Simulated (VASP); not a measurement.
# C (Fd-3m) in VASP: further runs

The runs below take C through single point, relaxation of cell and atoms, with PBE.

All numbers are computed with VASP 6.6.1; they aren't measurements. Logs are shortened: lines on timing, memory, paths and dates and some standing lists are left out, and cuts for length are marked.

### 1 The cell of the first run

The structure is cubic, space group Fd-3m (No. 227). Conventional cell: a = 3.569 Å, b = 3.569 Å, c = 3.569 Å, α = 90.00°, β = 90.00°, γ = 90.00°. Within 2.1 Å of C (site symmetry -43m) lie 4 C at 1.55 Å.

### 2 Single point, PBE

Contents of INCAR:

```
SYSTEM = C
PREC     = Accurate       ! precision mode
ENCUT    = 600            ! plane-wave cutoff, eV
EDIFF    = 1E-6           ! SCF threshold, eV
ISMEAR   = 0              ! smearing method
SIGMA    = 0.02           ! smearing width, eV
LREAL    = .FALSE.        ! projectors in reciprocal space
LASPH    = .TRUE.         ! aspherical terms in the spheres
NELM     = 120            ! most SCF steps
ALGO     = Normal         ! electronic algorithm
ISIF     = 2              ! what is computed and relaxed
LWAVE    = .FALSE.        ! write WAVECAR
LCHARG   = .TRUE.         ! write CHGCAR
GGA      = PE             ! functional
LELF     = .TRUE.         ! ELF
LVHAR    = .TRUE.       
NBANDS   = 11             ! bands
GGA_COMPAT= .FALSE.
```

Contents of KPOINTS:

```
Automatic mesh
0
G
  18 18 18
  0 0 0
```

Contents of POSCAR:

```
C
1.0
    0.0000000000      1.7844019662      1.7844019662
    1.7844019662      0.0000000000      1.7844019662
    1.7844019662      1.7844019662      0.0000000000
C
2
Direct
    0.0000000000      0.0000000000      0.0000000000
    0.2500000000      0.2500000000      0.2500000000
```

Potentials or basis: VASP PAW PBE potentials, release 64 (C).

Run with:

```
$ cat potpaw_PBE.64/C/POTCAR > POTCAR
$ mpirun -np 1 vasp_std > vasp.out
```

OUTCAR:

```text
SYSTEM = C
   PREC = Accurate
   ENCUT = 600
   EDIFF = 1E-6
   ISMEAR = 0
   LREAL = .FALSE.
   LASPH = .TRUE.
   NELM = 120
   ISIF = 2
   GGA = PE

 ion  position               nearest neighbor table
   1  0.000  0.000  0.000-   2 1.55   2 1.55   2 1.55   2 1.55
   2  0.250  0.250  0.250-   1 1.55   1 1.55   1 1.55   1 1.55

  LATTYP: Found a face centered cubic cell.
 ALAT       =     3.5688039324

  Lattice vectors:

 A1 = (   0.0000000000,   1.7844019662,   1.7844019662)
 A2 = (   1.7844019662,   0.0000000000,   1.7844019662)
 A3 = (   1.7844019662,   1.7844019662,   0.0000000000)

Analysis of symmetry for initial positions (statically):
=====================================================================
 Subroutine PRICEL returns:
 Original cell was already a primitive cell.

 Routine SETGRP: Setting up the symmetry group for a
 face centered cubic supercell.

 Subroutine GETGRP returns: Found 48 space group operations
 (whereof 24 operations were pure point group operations)
 out of a pool of 48 trial point group operations.

The static configuration has the point symmetry T_d .
 The point group associated with its full space group is O_h .

Analysis of symmetry for dynamics (positions and initial velocities):
=====================================================================
 Subroutine PRICEL returns:
 Original cell was already a primitive cell.

 Routine SETGRP: Setting up the symmetry group for a
 face centered cubic supercell.

 Subroutine GETGRP returns: Found 48 space group operations
 (whereof 24 operations were pure point group operations)
 out of a pool of 48 trial point group operations.

The dynamic configuration has the point symmetry T_d .
 The point group associated with its full space group is O_h .

 Subroutine INISYM returns: Found 48 space group operations
 (whereof 24 operations are pure point group operations),
 and found     1 'primitive' translations

----------------------------------------------------------------------------------------

                                     Primitive cell

  volume of cell :      11.3634

  direct lattice vectors                    reciprocal lattice vectors
     0.000000000  1.784401966  1.784401966    -0.280205923  0.280205923  0.280205923
     1.784401966  0.000000000  1.784401966     0.280205923 -0.280205923  0.280205923
     1.784401966  1.784401966  0.000000000     0.280205923  0.280205923 -0.280205923

  length of vectors
     2.523525461  2.523525461  2.523525461     0.485330895  0.485330895  0.485330895

  position of ions in fractional coordinates (direct lattice)
     0.000000000  0.000000000  0.000000000
     0.250000000  0.250000000  0.250000000

  ion indices of the primitive-cell ions
   primitive index   ion index
                 1           1
                 2           2

----------------------------------------------------------------------------------------

 KPOINTS: Automatic mesh

Automatic generation of k-mesh.
 Grid dimensions read from file:
 generate k-points for:   18   18   18

 Generating k-lattice:

  Cartesian coordinates                     Fractional coordinates (reciprocal lattice)
    -0.015566996  0.015566996  0.015566996     0.055555556  0.000000000  0.000000000
     0.015566996 -0.015566996  0.015566996     0.000000000  0.055555556  0.000000000
     0.015566996  0.015566996 -0.015566996     0.000000000  0.000000000  0.055555556

  Length of vectors
     0.026962828  0.026962828  0.026962828

  Shift w.r.t. Gamma in fractional coordinates (k-lattice)
     0.000000000  0.000000000  0.000000000

 Subroutine IBZKPT returns following result:
 ===========================================

 Found    195 irreducible k-points:

 Following reciprocal coordinates:
            Coordinates               Weight
  0.000000  0.000000  0.000000      1.000000
  0.055556  0.000000  0.000000      8.000000
  0.111111  0.000000  0.000000      8.000000
  0.166667  0.000000  0.000000      8.000000
  0.222222  0.000000  0.000000      8.000000
  0.277778  0.000000  0.000000      8.000000
[... 16 lines left out ...]
 -0.277778  0.055556  0.000000     24.000000
 -0.222222  0.055556  0.000000     24.000000
 [... further k-points ...]
   k-points           NKPTS =    195   k-points in BZ     NKDIM =    195   number of bands    NBANDS=     11
   number of dos      NEDOS =    301   number of ions     NIONS =      2
   total plane-waves  NPLWV =   8000
   dimension x,y,z NGX =    20 NGY =   20 NGZ =   20
   dimension x,y,z NGXF=    40 NGYF=   40 NGZF=   40
   ions per type =               2
   NGX,Y,Z   is equivalent  to a cutoff of  13.18, 13.18, 13.18 a.u.
   NGXF,Y,Z  is equivalent  to a cutoff of  26.35, 26.35, 26.35 a.u.
 SYSTEM =  C
   PREC   = accura    normal or accurate (medium, high low for compatibility)
   ISTART =      0    job   : 0-new  1-cont  2-samecut
   ICHARG =      2    charge: 1-file 2-atom 10-const
   ISPIN  =      1    spin polarized calculation?
   LNONCOLLINEAR =      F non collinear calculations
   LSORBIT =      F    spin-orbit coupling
   LASPH  =      T    aspherical Exc in radial PAW
   ENCUT  =  600.0 eV  44.10 Ry    6.64 a.u.   5.04  5.04  5.04*2*pi/ulx,y,z
   NELM   =    120;   NELMIN=  2; NELMDL= -5     # of ELM steps
   EDIFF  = 0.1E-05   stopping-criterion for ELM
   LREAL  =      F    real-space projection
   EDIFFG = 0.1E-04   stopping-criterion for IOM
   NSW    =      0    number of steps for IOM
   IBRION =     -1    ionic relax: 0-MD 1-quasi-New 2-CG
   NFREE  =      0    steps in history (QN), initial steepest desc. (CG)
   ISIF   =      2    stress and relaxation
   ISYM   =      2    0-nonsym 1-usesym 2-fastsym
   POTIM  = 0.5000    time-step for ionic-motion
   TEBEG  =    0.0;   TEEND  =   0.0 temperature during run
   PSTRESS=    0.0 pullay stress
   NELECT =       8.0000    total number of electrons
   NUPDOWN=      -1.0000    fix difference up-down
   EMIN   =  10.00;   EMAX   =-10.00  energy-range for DOS
   EFERMI =   0.00;   METHOD = LEGACY
   ISMEAR =     0;   SIGMA  =   0.02  broadening in eV -4-tet -1-fermi 0-gaus
   EFERMI_NEDOS =   21; number of points for ismear=-14 and -15
   IALGO  =     38    algorithm
   IMIX   =      4    mixing-type and parameters
     AMIX     =   0.40;   BMIX     =  1.00
     AMIX_MAG =   1.60;   BMIX_MAG =  1.00
  volume/ion in A,a.u.               =       5.68        38.34
  Fermi-wavevector in a.u.,A,eV,Ry     =   1.456360  2.752122 28.857753  2.120985
  Thomas-Fermi vector in A             =   2.573287
   LORBIT       =      0    0 simple, 1 ext, 2 COOP (PROOUT), +10 PAW based schemes
   GGA     = PE    functional components
   LHFCALC =     F    Hartree Fock is set to
   AEXX    =    0.0000 exact exchange contribution
   IVDW    =     0    specifies the selected vdW correction
   LEPSILON=     F    determine dielectric tensor
   LRPA    =     F    only Hartree local field effects (RPA)
 non-spin polarized calculation
 Gauss-broadening in eV      SIGMA  =   0.02
  energy-cutoff  :      600.00
  volume of cell :       11.36
 maximum number of plane-waves:       392
   NGX =  9   NGY =  9   NGZ =  9

 number of electron       7.9999999 magnetization

 Free energy of the ion-electron system (eV)
  ---------------------------------------------------
  ext. energy  EPLUGINS =         0.00000000
  ---------------------------------------------------
  free energy    TOTEN  =       -18.19031675 eV

  energy without entropy =      -18.19031675  energy(sigma->0) =      -18.19031675

 E-fermi :   9.9410     XC(G=0): -13.2420

 val. band max:        9.7034146932   @ k =   0.0000   0.0000   0.0000
 cond. band min:      13.8482050608   @ k =   0.3889   0.3889   0.0000
 fundamental gap:      4.1447903676
 Fermi energy:         9.9409704871

 k-point     1 :       0.0000    0.0000    0.0000
  band No.  band energies     occupation
      1     -11.7497      2.00000
      2       9.7034      2.00000
      3       9.7034      2.00000
      4       9.7034      2.00000
      5      15.2889      0.00000
      6      15.2889      0.00000
      7      15.2889      0.00000
      8      22.9950      0.00000
      9      28.9762      0.00000
     10      36.2206      0.00000
     11      36.2206      0.00000

 k-point     2 :       0.0556    0.0000    0.0000
  band No.  band energies     occupation
      1     -11.6645      2.00000
      2       9.1144      2.00000
      3       9.5523      2.00000
      4       9.5523      2.00000
      5      15.4861      0.00000
      6      15.4861      0.00000
      7      15.6486      0.00000
      8      23.0688      0.00000
      9      29.1246      0.00000
     10      34.8419      0.00000
     11      34.8419      0.00000

 k-point     3 :       0.1111    0.0000    0.0000
  band No.  band energies     occupation
      1     -11.4087      2.00000
      2       7.7102      2.00000
      3       9.1689      2.00000
      4       9.1689      2.00000
      5      15.9915      0.00000
      6      15.9915      0.00000
      7      16.3824      0.00000
      8      23.2885      0.00000
      9      29.5101      0.00000
     10      33.4518      0.00000
     11      33.4518      0.00000
[... 267 lines left out ...]
 k-point    23 :      -0.2778    0.0556    0.0000
  band No.  band energies     occupation
      1      -9.2825      2.00000
      2       1.6063      2.00000
      3       6.8999      2.00000
      4       7.8792      2.00000
      5      17.5762      0.00000
      6      18.2176      0.00000
      7      18.3280      0.00000
      8      24.4461      0.00000
      9      30.5807      0.00000
     10      31.2832      0.00000
     11      33.3078      0.00000

 k-point    24 :      -0.2222    0.0556    0.0000
  band No.  band energies     occupation
      1     -10.0854      2.00000
      2       3.4715      2.00000
      3       7.2537      2.00000
      4       8.3567      2.00000
      5      17.0852      0.00000
      6      17.9009      0.00000
      7      17.9958      0.00000
      8      24.0309      0.00000
      9      30.4633      0.00000
     10      30.9493      0.00000
     11      32.8904      0.00000

 [... further k-points ...]

------------------------ aborting loop because EDIFF is reached ----------------------------------------

  FORCE on cell =-STRESS in cart. coord.  units (eV):
  Direction    XX          YY          ZZ          XY          YZ          ZX
  --------------------------------------------------------------------------------------
  -------------------------------------------------------------------------------------
  Total        0.0718778      0.0718778      0.0718778      0.0000000      0.0000000      0.0000000
  in kB       10.1343756     10.1343756     10.1343756      0.0000000      0.0000000      0.0000000
  external PRESSURE =      10.1343756 kB  Pullay stress =       0.0000000 kB

 VOLUME and BASIS-vectors are now :
 -----------------------------------------------------------------------------
  energy-cutoff  :      600.00
  volume of cell :       11.36
      direct lattice vectors                 reciprocal lattice vectors
     0.000000000  1.784401966  1.784401966    -0.280205923  0.280205923  0.280205923
     1.784401966  0.000000000  1.784401966     0.280205923 -0.280205923  0.280205923
     1.784401966  1.784401966  0.000000000     0.280205923  0.280205923 -0.280205923

 POSITION                                       TOTAL-FORCE (eV/Angst)
 -----------------------------------------------------------------------------------
      0.00000      0.00000      0.00000        -0.000000     -0.000000     -0.000000
      0.89220      0.89220      0.89220         0.000000      0.000000      0.000000
 -----------------------------------------------------------------------------------
    total drift:                                0.000000      0.000000      0.000000

  FREE ENERGIE OF THE ION-ELECTRON SYSTEM (eV)
  ---------------------------------------------------
  free  energy   TOTEN  =       -18.1903167524 eV

  energy  without entropy=      -18.1903167524  energy(sigma->0) =      -18.19031675
```

It took 21 s on 1 thread of Intel Xeon 8481C, shared host; peak memory 0.13 GiB.

What came out:

```yaml
Free_energy: -18.1903 eV
Pressure: 1.0 GPa
Band_gap_on_the_k_mesh: 4.14 eV (least direct gap 5.59 eV)
```

Levels at points of the mesh, in eV from the valence-band top:
| k point | band 2 | band 3 | band 4 | band 5 | band 6 | band 7 |
| --- | --- | --- | --- | --- | --- | --- |
| (0.00, 0.00, 0.00) | 0.00 | 0.00 | 0.00 | 5.59 | 5.59 | 5.59 |
| (0.50, 0.00, 0.00) | -13.35 | -2.80 | -2.80 | 8.45 | 8.45 | 8.82 |
| (0.50, 0.50, 0.00) | -12.75 | -6.29 | -6.29 | 4.76 | 4.76 | 16.78 |

A k mesh can miss the band edges.

### 3 Relaxation of cell and atoms, PBE, target pressure 0.96 GPa, at which the enthalpy is minimised

This run uses another cell than the first one, of 5.66 Å³/atom.

Contents of INCAR:

```
SYSTEM = C
PREC = Accurate ; ENCUT = 600
EDIFF = 1E-7 ; ISMEAR = 0
SIGMA = 0.02 ; LREAL = .FALSE.
LASPH = .TRUE. ; NELM = 120
ALGO = Normal ; ISIF = 3
LWAVE = .FALSE. ; LCHARG = .FALSE.
GGA = PE ; IBRION = 2
NSW = 70 ; EDIFFG = -0.004
PSTRESS = 9.6 ; GGA_COMPAT = .FALSE.
NELMIN = 4
```

KPOINTS is that of step 2.

Contents of POSCAR:

```
C
1.0
    0.0000000000      1.7824551607      1.7824551607
    1.7824551607      0.0000000000      1.7824551607
    1.7824551607      1.7824551607      0.0000000000
C
2
Direct
    0.0000000000      0.0000000000      0.0000000000
    0.2500000000      0.2500000000      0.2500000000
```

Potentials or basis: VASP PAW PBE potentials, release 64 (C).

Run with:

```
$ cat potpaw_PBE.64/C/POTCAR > POTCAR
$ mpirun -np 1 vasp_std > vasp.out
```

It took 22 s on 1 thread of Intel Xeon (Emerald Rapids), shared host; peak memory 0.13 GiB.

It converged, with:

```
Free energy                                                : -18.1902 eV
Relaxed volume                                             : 5.68 Å³/atom
Relaxed cell                                               : a = 2.524 Å, b = 2.524 Å, c = 2.524 Å, α = 60.00°, β = 60.00°, γ = 60.00°
Space group after relaxing (to 0.1 Å)                      : Fd-3m (No. 227)
Energy change on relaxing (the run minimises the enthalpy) : -0.2 meV/atom
Ionic steps                                                : 3
Pressure after relaxing                                    : 1.0 GPa
Band gap on the k mesh                                     : 4.14 eV (least direct gap 5.59 eV)
```

Step by step:
```tsv
step	energy change (eV)	largest force (eV/Å)	pressure (GPa)	volume (Å³)
1	0.0000	0.0000	2.46	11.33
2	-0.0004	0.0000	-0.88	11.41
3	-0.0004	0.0000	0.97	11.36
```

Final structure:
```
C
1.0
     0.00000    1.78448    1.78448
     1.78448    0.00000    1.78448
     1.78448    1.78448    0.00000
C
2
Direct
  0.00000 0.00000 0.00000
  0.25000 0.25000 0.25000
```

Levels at points of the mesh, in eV from the valence-band top:
| k point | band 1 | band 2 | band 3 | band 4 | band 5 | band 6 | band 7 | band 8 |
| --- | --- | --- | --- | --- | --- | --- | --- | --- |
| (0.00, 0.00, 0.00) | -21.45 | 0.00 | 0.00 | 0.00 | 5.59 | 5.59 | 5.59 | 13.29 |
| (0.50, 0.00, 0.00) | -15.69 | -13.35 | -2.79 | -2.79 | 8.45 | 8.45 | 8.82 | 15.68 |
| (0.50, 0.50, 0.00) | -12.75 | -12.75 | -6.29 | -6.29 | 4.76 | 4.76 | 16.78 | 16.78 |

Caveat: the cell is relaxed towards a set pressure, so the run minimises the enthalpy, not the energy.

### 4 Single point, PBE

This run uses another cell than the first one, of 5.69 Å³/atom.

Contents of INCAR:

```
PREC     = Accurate       # precision mode
ENCUT    = 600            # plane-wave cutoff, eV
EDIFF    = 1E-6           # SCF threshold, eV
ISMEAR   = 0              # smearing method
SIGMA    = 0.02           # smearing width, eV
LREAL    = F              # projectors in reciprocal space
LASPH    = T              # aspherical terms in the spheres
NELM     = 120            # most SCF steps
ALGO     = Normal         # electronic algorithm
ISIF     = 2              # what is computed and relaxed
LWAVE    = F              # write WAVECAR
LCHARG   = F              # write CHGCAR
GGA      = PE             # functional
NBANDS   = 11             # bands
GGA_COMPAT= F
```

Contents of KPOINTS:

```
regular mesh
0
Gamma
  18 18 18
```

Contents of POSCAR:

```
C
1.0
    0.0000000000      1.7857166107      1.7857166107
    1.7857166107      0.0000000000      1.7857166107
    1.7857166107      1.7857166107      0.0000000000
C
2
Direct
    0.0000000000      0.0000000000      0.0000000000
    0.2500000000      0.2500000000      0.2500000000
```

Potentials or basis: VASP PAW PBE potentials, release 64 (C).

Run with:

```
$ cat potpaw_PBE.64/C/POTCAR > POTCAR
$ mpirun -np 1 vasp_std > vasp.out
```

OUTCAR:

```text
PREC = Accurate
   ENCUT = 600
   EDIFF = 1E-6
   ISMEAR = 0
   LREAL = F
   LASPH = T
   NELM = 120
   ISIF = 2
   GGA = PE

 ion  position               nearest neighbor table
   1  0.000  0.000  0.000-   2 1.55   2 1.55   2 1.55   2 1.55
   2  0.250  0.250  0.250-   1 1.55   1 1.55   1 1.55   1 1.55

  LATTYP: Found a face centered cubic cell.
 ALAT       =     3.5714332214

  Lattice vectors:

 A1 = (   0.0000000000,   1.7857166107,   1.7857166107)
[... 524 lines left out ...]
------------------------ aborting loop because EDIFF is reached ----------------------------------------

  FORCE on cell =-STRESS in cart. coord.  units (eV):
  Direction    XX          YY          ZZ          XY          YZ          ZX
  --------------------------------------------------------------------------------------
  -------------------------------------------------------------------------------------
  Total        0.0033499      0.0033499      0.0033499     -0.0000000      0.0000000     -0.0000000
  in kB        0.4712794      0.4712794      0.4712794     -0.0000000      0.0000000     -0.0000000
  external PRESSURE =       0.4712794 kB  Pullay stress =       0.0000000 kB

 VOLUME and BASIS-vectors are now :
 -----------------------------------------------------------------------------
  energy-cutoff  :      600.00
  volume of cell :       11.39
      direct lattice vectors                 reciprocal lattice vectors
     0.000000000  1.785716611  1.785716611    -0.279999635  0.279999635  0.279999635
     1.785716611  0.000000000  1.785716611     0.279999635 -0.279999635  0.279999635
     1.785716611  1.785716611  0.000000000     0.279999635  0.279999635 -0.279999635

 POSITION                                       TOTAL-FORCE (eV/Angst)
 -----------------------------------------------------------------------------------
      0.00000      0.00000      0.00000        -0.000000      0.000000      0.000000
      0.89286      0.89286      0.89286         0.000000     -0.000000     -0.000000
 -----------------------------------------------------------------------------------
    total drift:                                0.000000      0.000000      0.000000

  FREE ENERGIE OF THE ION-ELECTRON SYSTEM (eV)
  ---------------------------------------------------
  free  energy   TOTEN  =       -18.1905129549 eV

  energy  without entropy=      -18.1905129549  energy(sigma->0) =      -18.19051295
```

stdout:

```text
POSCAR found type information on POSCAR C
 POSCAR found :  1 types and       2 ions
 scaLAPACK will be used
 LDA part: xc-table for (Slater+PW92), standard interpolation
 POSCAR, INCAR and KPOINTS ok, starting setup
 FFT: planning ... GRIDC
 FFT: planning ... GRID_SOFT
 FFT: planning ... GRID
 WAVECAR not read
 entering main loop
```

Wall time 34 s (1 thread of Intel Xeon 8481C, shared host); peak memory 0.14 GiB.

Results:

```
Free energy            : -18.1905 eV
Pressure               : 0.0 GPa
Band gap on the k mesh : 4.14 eV (least direct gap 5.58 eV)
```

### 5 Overview

| task | cell | gap on the mesh (eV) | pressure (GPa) |
| --- | --- | --- | --- |
| single point | a = 2.524 Å, angles 60.0°, 2 atoms | 4.14 | 1.0 |
| relaxation of cell and atoms | relaxed to 0.96 GPa from a = 2.521 Å, angles 60.0°, 2 atoms | 4.14 | 1.0 |
| single point | a = 2.525 Å, angles 60.0°, 2 atoms | 4.14 | 0.0 |

Alike in all rows: level PBE; potentials or basis VASP PAW PBE potentials, release 64 (C); no spin polarisation; k mesh 18 × 18 × 18; cutoff (eV) 600; smearing gaussian 0.02 eV.

Caveats: the cell is relaxed towards a set pressure, so the run minimises the enthalpy, not the energy (at least some runs).

Absolute energies hang on the potentials; compare differences alone.
